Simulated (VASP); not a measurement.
A run of VASP 6.6.1 is set up as follows.

Contents of POSCAR:

```
Al
1.0
    3.8101770348      0.0000000000      0.0000000000
    0.0000000000      3.8101770348      0.0000000000
   -1.9050885174      0.0000000000      2.1116288219
Al
2
Direct
    0.0000000000      0.0000000000      0.0000000000
    0.5000000000      0.5000000000      0.0000000000
```

The input INCAR.step1:

```
  PREC = Accurate
  ENCUT = 520
  ISMEAR = 0
  SIGMA = 0.1
  LREAL = False
  LASPH = True
  NELM = 80
  NBANDS = 10
  ISYM = 0
  GGA = PE
  ALGO = Normal
  EDIFF = 1E-4
  LWAVE = True
  LCHARG = False
```

The input INCAR.step2:

```
  PREC = Accurate
  ENCUT = 520
  EDIFF = 1E-7
  ISMEAR = 0
  SIGMA = 0.1
  LREAL = False
  LASPH = True
  NELM = 80
  ALGO = Normal
  ISIF = 2
  LWAVE = False
  LCHARG = False
  METAGGA = R2SCAN
  LMIXTAU = True
  NBANDS = 10
  ISYM = 0
  ISTART = 1
```

The input KPOINTS:

```
Automatic mesh
0
Gamma
  9 9 16
```

Potentials or basis: VASP PAW PBE potentials, release 64 (Al).

Run with:

```bash
$ cat potpaw_PBE.64/Al/POTCAR > POTCAR
$ cp INCAR.step1 INCAR
$ mpirun -np 1 vasp_std > vasp.out
$ cp INCAR.step2 INCAR
$ mpirun -np 1 vasp_std > vasp.out
```

(1) What does it give for the band gap on the k mesh?

(2) What does it give for the pressure?

## Answers

(1) zero (bands 3 and 4 overlap by 11.31 eV).

(2) 4.5 GPa.

Caveat: the stress differs along the axes, from -2 to 8 GPa; the PAW data sets were made with another functional, which shifts forces and pressure a little.

Time and hardware: a run of the r2SCAN single point behind this (2 atoms in its input) took 3.9 min of wall time on one MPI rank of Intel Xeon 6975P-C (Granite Rapids). The host was shared with other jobs.
